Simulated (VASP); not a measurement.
# Fe: relaxation of shape and atoms at fixed volume with PBE

Fe:

```
Fe
1.0
     2.40979    0.00000    0.00000
    -1.20489    2.08694    0.00000
     0.00000    0.00000    3.81250
Fe
2
Direct
  0.33333 0.66667 0.25000
  0.66667 0.33333 0.75000
```

This isn't the form of Fe at room conditions, which is bcc.

```json
{"Program": "VASP 6.6.1", "Task": "relaxation of shape and atoms at fixed volume", "Functional": "PBE", "Potentials or basis": "VASP PAW PBE potentials, release 64 (Fe)", "Cutoff": "600 eV", "k mesh": "21 × 21 × 12", "Occupations": "gaussian, width 0.1 eV", "Spin": "no spin polarisation", "Dipole correction": "no", "Further INCAR settings": "ALGO = Normal; EDIFF = 1e-07; IBRION = 2; EDIFFG = -0.01; NSW = 50; ISIF = 4"}
```

```
Pressure after relaxing : 19.7 GPa
Band gap on the k mesh  : zero (bands 8 and 9 overlap by 2.05 eV)
```

Stress tensor (GPa, compression positive):
```
19.64  0.00  0.00
 0.00 19.64  0.00
 0.00  0.00 19.84
```

Final structure:
```cif
data_structure
_symmetry_space_group_name_H-M 'P 1'
_symmetry_Int_Tables_number 1
_cell_length_a 2.4098
_cell_length_b 2.4098
_cell_length_c 3.8125
_cell_angle_alpha 90.000
_cell_angle_beta 90.000
_cell_angle_gamma 120.000
_cell_volume 19.17
loop_
_atom_site_label
_atom_site_type_symbol
_atom_site_fract_x
_atom_site_fract_y
_atom_site_fract_z
_atom_site_occupancy
Fe1 Fe 0.33333 0.66667 0.25000 1
Fe2 Fe 0.66667 0.33333 0.75000 1
```

Levels at points of the mesh, in eV from the Fermi level:
| k point | band 4 | band 5 | band 6 | band 7 | band 8 | band 9 | band 10 | band 11 | band 12 |
| --- | --- | --- | --- | --- | --- | --- | --- | --- | --- |
| (0.00, 0.00, 0.00) | -1.80 | -1.67 | -1.29 | -1.29 | -0.92 | -0.92 | 0.57 | 0.78 | 0.78 |
| (0.00, 0.00, 0.50) | -2.25 | -1.93 | -1.93 | -1.93 | -1.93 | 0.35 | 0.35 | 0.35 | 0.35 |

Run time: 88 s on 1 thread of Intel Xeon 8259CL, on a shared host, peak memory 0.21 GiB.

Caveat: the relaxation stopped at its first step, so nothing moved; the run has no spin polarisation. Spin polarisation is off, so any magnetic state and its effect on volume and gap are missing.
